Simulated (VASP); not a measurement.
# ZrSi2O6 (P1) in VASP: single point with PBE

Aim: the single point of ZrSi2O6 with PBE.

Program: VASP 6.6.1. These are calculated values, not measurements. Logs are shortened: lines on timing, memory, paths and dates and some standing lists are left out, and cuts for length are marked.

## (1) The cell of the first run

The typed cell holds 9 atoms: a = 5.010 Å, b = 5.581 Å, c = 5.903 Å, α = 88.42°, β = 89.99°, γ = 116.67°.

## (2) Single point, PBE

INCAR

```
SYSTEM = ZrSi2O6
PREC = Accurate
ENCUT = 520
EDIFF = 1E-6
ISMEAR = 0
SIGMA = 0.1
LREAL = .False.
LASPH = .True.
NELM = 100
ALGO = Normal
ISIF = 2
LWAVE = .False.
LCHARG = .False.
GGA = PE
NBANDS = 38
```

KPOINTS

```
Automatic mesh
0
Gamma
  4 4 2
  0 0 0
```

POSCAR

```
ZrSi2O6
1.0
   -5.0097808978      0.0000982759      0.0007464186
    2.5050523874     -4.9865100704      0.0756035801
   -0.0005734936     -0.0930123105      5.9019076963
Zr Si O
1 2 6
Direct
    0.5422796713      1.0000788624     -0.0000029813
    0.9862995755      0.5056742623      0.3453170454
    0.4804937347      0.4942686145      0.6546765440
    0.4313633288      0.2233664800      0.7974890405
    0.1543130491      0.4601991598      0.5687135814
    0.2082451125      0.7767497563      0.2027370831
    0.6282031829      0.7537240440      0.8158698045
    0.6940236868      0.5395399190      0.4312749410
    0.8747786583      0.2463989016      0.1839249412
```

Potentials or basis: VASP PAW PBE potentials, release 64 (Zr_sv, Si, O).

Run with:

```console
> cat potpaw_PBE.64/Zr_sv/POTCAR potpaw_PBE.64/Si/POTCAR potpaw_PBE.64/O/POTCAR > POTCAR
> mpirun -np 1 vasp_std > vasp.out
```

OUTCAR:

```text
SYSTEM = ZrSi2O6
   PREC = Accurate
   ENCUT = 520
   EDIFF = 1E-6
   ISMEAR = 0
   LREAL = .False.
   LASPH = .True.
   NELM = 100
   ISIF = 2
   GGA = PE

 ion  position               nearest neighbor table
   1  0.542  0.000  1.000-   6 1.96   4 1.96   7 1.97   9 1.97   2 3.43   3 3.43   2 3.51   3 3.51

   2  0.986  0.506  0.345-   6 1.63   9 1.63   5 1.64   8 1.64   3 3.10   3 3.10   1 3.43   1 3.51

   3  0.480  0.494  0.655-   4 1.63   7 1.63   8 1.64   5 1.64   2 3.10   2 3.10   1 3.43   1 3.51

   4  0.431  0.223  0.797-   3 1.63   1 1.96
   5  0.154  0.460  0.569-   2 1.64   3 1.64
   6  0.208  0.777  0.203-   2 1.63   1 1.96
   7  0.628  0.754  0.816-   3 1.63   1 1.97
   8  0.694  0.540  0.431-   3 1.64   2 1.64
   9  0.875  0.246  0.184-   2 1.63   1 1.97

  LATTYP: Found a triclinic cell.
 ALAT       =     5.5806627579
 B/A-ratio  =     0.8977035832
 C/A-ratio  =     1.0576952699
 COS(alpha) =     0.0002458235
 COS(beta)  =     0.0278028778
 COS(gamma) =     0.4488072741

  Lattice vectors:

 A1 = (   2.5047285104,   4.9864117945,  -0.0763499987)
 A2 = (   5.0097808978,  -0.0000982759,  -0.0007464186)
 A3 = (   0.0005734936,   0.0930123105,  -5.9019076963)

Analysis of symmetry for initial positions (statically):
=====================================================================
 Subroutine PRICEL returns:
 Original cell was already a primitive cell.

 Routine SETGRP: Setting up the symmetry group for a
 triclinic supercell.

 Subroutine GETGRP returns: Found  1 space group operations
 (whereof  1 operations were pure point group operations)
 out of a pool of  2 trial point group operations.

The static configuration has the point symmetry C_1 .

Analysis of symmetry for dynamics (positions and initial velocities):
=====================================================================
 Subroutine PRICEL returns:
 Original cell was already a primitive cell.

 Routine SETGRP: Setting up the symmetry group for a
 triclinic supercell.

 Subroutine GETGRP returns: Found  1 space group operations
 (whereof  1 operations were pure point group operations)
 out of a pool of  2 trial point group operations.

The dynamic configuration has the point symmetry C_1 .

 Subroutine INISYM returns: Found  1 space group operations
 (whereof  1 operations are pure point group operations),
 and found     1 'primitive' translations

----------------------------------------------------------------------------------------

                                     Primitive cell

  volume of cell :     147.4006

  direct lattice vectors                    reciprocal lattice vectors
    -5.009780898  0.000098276  0.000746419    -0.199611734 -0.100302380 -0.001600132
     2.505052387 -4.986510070  0.075603580    -0.000004406 -0.200591200 -0.003161258
    -0.000573494 -0.093012311  5.901907696     0.000025301  0.002582263  0.169477438

  length of vectors
     5.009780954  5.580885776  5.902640602     0.223400922  0.200616109  0.169497111

  position of ions in fractional coordinates (direct lattice)
     0.542279671  0.000078862  0.999997019
     0.986299575  0.505674262  0.345317045
     0.480493735  0.494268615  0.654676544
     0.431363329  0.223366480  0.797489040
     0.154313049  0.460199160  0.568713581
     0.208245113  0.776749756  0.202737083
     0.628203183  0.753724044  0.815869804
     0.694023687  0.539539919  0.431274941
     0.874778658  0.246398902  0.183924941

  ion indices of the primitive-cell ions
   primitive index   ion index
                 1           1
                 2           2
                 3           3
                 4           4
                 5           5
                 6           6
                 7           7
                 8           8
                 9           9

----------------------------------------------------------------------------------------

 KPOINTS: Automatic mesh

Automatic generation of k-mesh.
 Grid dimensions read from file:
 generate k-points for:    4    4    2

 Generating k-lattice:

  Cartesian coordinates                     Fractional coordinates (reciprocal lattice)
    -0.049902933 -0.025075595 -0.000400033     0.250000000 -0.000000000  0.000000000
    -0.000001101 -0.050147800 -0.000790315    -0.000000000  0.250000000  0.000000000
     0.000012651  0.001291132  0.084738719     0.000000000  0.000000000  0.500000000

  Length of vectors
     0.055850231  0.050154027  0.084748556

  Shift w.r.t. Gamma in fractional coordinates (k-lattice)
     0.000000000  0.000000000  0.000000000

 Subroutine IBZKPT returns following result:
 ===========================================

 Found     20 irreducible k-points:

 Following reciprocal coordinates:
            Coordinates               Weight
  0.000000  0.000000  0.000000      1.000000
  0.250000 -0.000000 -0.000000      2.000000
  0.500000 -0.000000 -0.000000      1.000000
  0.000000  0.250000  0.000000      2.000000
  0.250000  0.250000 -0.000000      2.000000
  0.500000  0.250000  0.000000      2.000000
[... 12 lines left out ...]
  0.250000  0.500000  0.500000      2.000000
  0.500000  0.500000  0.500000      1.000000
   k-points           NKPTS =     20   k-points in BZ     NKDIM =     20   number of bands    NBANDS=     38
   number of dos      NEDOS =    301   number of ions     NIONS =      9
   total plane-waves  NPLWV =  80640
   dimension x,y,z NGX =    40 NGY =   42 NGZ =   48
   dimension x,y,z NGXF=    80 NGYF=   84 NGZF=   96
   ions per type =               1   2   6
   NGX,Y,Z   is equivalent  to a cutoff of  13.27, 12.51, 13.52 a.u.
   NGXF,Y,Z  is equivalent  to a cutoff of  26.55, 25.02, 27.04 a.u.
 SYSTEM =  ZrSi2O6
   PREC   = accura    normal or accurate (medium, high low for compatibility)
   ISTART =      0    job   : 0-new  1-cont  2-samecut
   ICHARG =      2    charge: 1-file 2-atom 10-const
   ISPIN  =      1    spin polarized calculation?
   LNONCOLLINEAR =      F non collinear calculations
   LSORBIT =      F    spin-orbit coupling
   LASPH  =      T    aspherical Exc in radial PAW
   ENCUT  =  520.0 eV  38.22 Ry    6.18 a.u.   9.31 10.38 10.97*2*pi/ulx,y,z
   NELM   =    100;   NELMIN=  2; NELMDL= -5     # of ELM steps
   EDIFF  = 0.1E-05   stopping-criterion for ELM
   LREAL  =      F    real-space projection
   EDIFFG = 0.1E-04   stopping-criterion for IOM
   NSW    =      0    number of steps for IOM
   IBRION =     -1    ionic relax: 0-MD 1-quasi-New 2-CG
   NFREE  =      0    steps in history (QN), initial steepest desc. (CG)
   ISIF   =      2    stress and relaxation
   ISYM   =      2    0-nonsym 1-usesym 2-fastsym
   POTIM  = 0.5000    time-step for ionic-motion
   TEBEG  =    0.0;   TEEND  =   0.0 temperature during run
   PSTRESS=    0.0 pullay stress
   NELECT =      56.0000    total number of electrons
   NUPDOWN=      -1.0000    fix difference up-down
   EMIN   =  10.00;   EMAX   =-10.00  energy-range for DOS
   EFERMI =   0.00;   METHOD = LEGACY
   ISMEAR =     0;   SIGMA  =   0.10  broadening in eV -4-tet -1-fermi 0-gaus
   EFERMI_NEDOS =   21; number of points for ismear=-14 and -15
   IALGO  =     38    algorithm
   IMIX   =      4    mixing-type and parameters
     AMIX     =   0.40;   BMIX     =  1.00
     AMIX_MAG =   1.60;   BMIX_MAG =  1.00
  volume/ion in A,a.u.               =      16.38       110.52
  Fermi-wavevector in a.u.,A,eV,Ry     =   1.185690  2.240629 19.127891  1.405860
  Thomas-Fermi vector in A             =   2.321878
   LORBIT       =      0    0 simple, 1 ext, 2 COOP (PROOUT), +10 PAW based schemes
   GGA     = PE    functional components
   LHFCALC =     F    Hartree Fock is set to
   AEXX    =    0.0000 exact exchange contribution
   IVDW    =     0    specifies the selected vdW correction
   LEPSILON=     F    determine dielectric tensor
   LRPA    =     F    only Hartree local field effects (RPA)
 non-spin polarized calculation
 Gauss-broadening in eV      SIGMA  =   0.10
  energy-cutoff  :      520.00
  volume of cell :      147.40
 maximum number of plane-waves:      3984
 NGX is ok and might be reduce to    40
   NGX = 19   NGY = 21   NGZ = 21

 number of electron      56.0000012 magnetization

 Free energy of the ion-electron system (eV)
  ---------------------------------------------------
  ext. energy  EPLUGINS =         0.00000000
  ---------------------------------------------------
  free energy    TOTEN  =       -75.59605917 eV

  energy without entropy =      -75.59605917  energy(sigma->0) =      -75.59605917

 E-fermi :   0.6672     XC(G=0):  -8.3185

 val. band max:        0.1665920367   @ k =   0.0000   0.0000   0.5000
 cond. band min:       5.3247377353   @ k =   0.0000   0.0000   0.0000
 fundamental gap:      5.1581456986
 Fermi energy:         0.6671973538

 k-point     1 :       0.0000    0.0000    0.0000
  band No.  band energies     occupation
      1     -46.8641      2.00000
      2     -25.2095      2.00000
      3     -25.2061      2.00000
      4     -25.1925      2.00000
      5     -18.5508      2.00000
      6     -17.0889      2.00000
[... 30 lines left out ...]
     37      10.0755      0.00000
     38      10.6247      0.00000

 k-point     2 :       0.2500   -0.0000   -0.0000
  band No.  band energies     occupation
      1     -46.8641      2.00000
      2     -25.2127      2.00000
      3     -25.2058      2.00000
      4     -25.1929      2.00000
      5     -18.3855      2.00000
      6     -17.4163      2.00000
[... 30 lines left out ...]
     37       9.9694      0.00000
     38      10.5867      0.00000
[... 695 lines left out ...]
     37       9.7927      0.00000
     38      10.1718      0.00000

 k-point    20 :       0.5000    0.5000    0.5000
  band No.  band energies     occupation
      1     -46.8640      2.00000
      2     -25.2159      2.00000
      3     -25.2058      2.00000
      4     -25.1934      2.00000
      5     -17.9526      2.00000
      6     -17.9352      2.00000
[... 30 lines left out ...]
     37       9.5836      0.00000
     38      10.0433      0.00000

------------------------ aborting loop because EDIFF is reached ----------------------------------------

  FORCE on cell =-STRESS in cart. coord.  units (eV):
  Direction    XX          YY          ZZ          XY          YZ          ZX
  --------------------------------------------------------------------------------------
  -------------------------------------------------------------------------------------
  Total        0.1278801      0.2028277      0.1517990     -0.0004377     -0.0381896      0.0026559
  in kB        1.3899981      2.2046443      1.6499859     -0.0047580     -0.4151033      0.0288686
  external PRESSURE =       1.7482094 kB  Pullay stress =       0.0000000 kB

 VOLUME and BASIS-vectors are now :
 -----------------------------------------------------------------------------
  energy-cutoff  :      520.00
  volume of cell :      147.40
      direct lattice vectors                 reciprocal lattice vectors
    -5.009780898  0.000098276  0.000746419    -0.199611734 -0.100302380 -0.001600132
     2.505052387 -4.986510070  0.075603580    -0.000004406 -0.200591200 -0.003161258
    -0.000573494 -0.093012311  5.901907696     0.000025301  0.002582263  0.169477438

 POSITION                                       TOTAL-FORCE (eV/Angst)
 -----------------------------------------------------------------------------------
     -2.71708     -0.09335      5.90230        -0.008958     -0.000442     -0.000354
     -3.67460     -2.55357      2.07700         0.008113     -0.004122      0.001857
     -1.16938     -2.52552      3.90157         0.010511      0.005008     -0.000472
     -1.60195     -1.18795      4.72392         0.010986      0.000695     -0.010225
      0.37942     -2.34767      3.39140         0.006101     -0.002166     -0.001263
      0.90242     -3.89211      1.25542         0.012234     -0.000251      0.009764
     -1.25951     -3.83428      4.87264        -0.023392      0.001359     -0.004071
     -2.12558     -2.73047      2.58665         0.006661      0.001579      0.000680
     -3.76531     -1.24569      1.10479        -0.022256     -0.001659      0.004084
 -----------------------------------------------------------------------------------
    total drift:                               -0.000651     -0.000070      0.000096

  FREE ENERGIE OF THE ION-ELECTRON SYSTEM (eV)
  ---------------------------------------------------
  free  energy   TOTEN  =       -75.5960591705 eV

  energy  without entropy=      -75.5960591705  energy(sigma->0) =      -75.59605917
```

It took 2.8 min on 1 thread of Intel Xeon 8259CL, shared host; peak memory 0.31 GiB.

Results:

```
Free energy            : -75.5961 eV
Pressure               : 0.2 GPa
Largest force          : 0.024 eV/Å
Band gap on the k mesh : 5.16 eV (least direct gap 5.40 eV)
```

Forces in eV/Å, atoms in the order of the input:
```
Zr  -0.009  0.000  0.000
Si   0.008 -0.004  0.002
Si   0.011  0.005  0.000
O    0.011  0.001 -0.010
O    0.006 -0.002 -0.001
O    0.012  0.000  0.010
O   -0.023  0.001 -0.004
O    0.007  0.002  0.001
O   -0.022 -0.002  0.004
```

Levels at points of the mesh, in eV from the valence-band top:
```tsv
k point	band 26	band 27	band 28	band 29	band 30	band 31
(0.00, 0.00, 0.00)	-0.55	-0.26	-0.24	5.16	5.69	5.76
(0.50, 0.00, 0.00)	-0.75	-0.37	-0.09	5.57	5.92	6.56
(0.00, 0.50, 0.00)	-0.58	-0.46	-0.06	5.47	6.11	6.12
(0.50, 0.50, 0.00)	-0.75	-0.37	-0.09	5.57	5.92	6.56
(0.00, 0.00, 0.50)	-0.60	-0.04	0.00	5.62	5.68	6.66
(0.50, 0.00, 0.50)	-0.56	-0.44	-0.16	5.64	5.92	6.48
(0.00, 0.50, 0.50)	-0.74	-0.46	-0.33	5.50	6.07	6.17
(0.50, 0.50, 0.50)	-0.56	-0.44	-0.16	5.64	5.92	6.48
```

Caveat: the k points lie up to 0.53 Å⁻¹ apart.
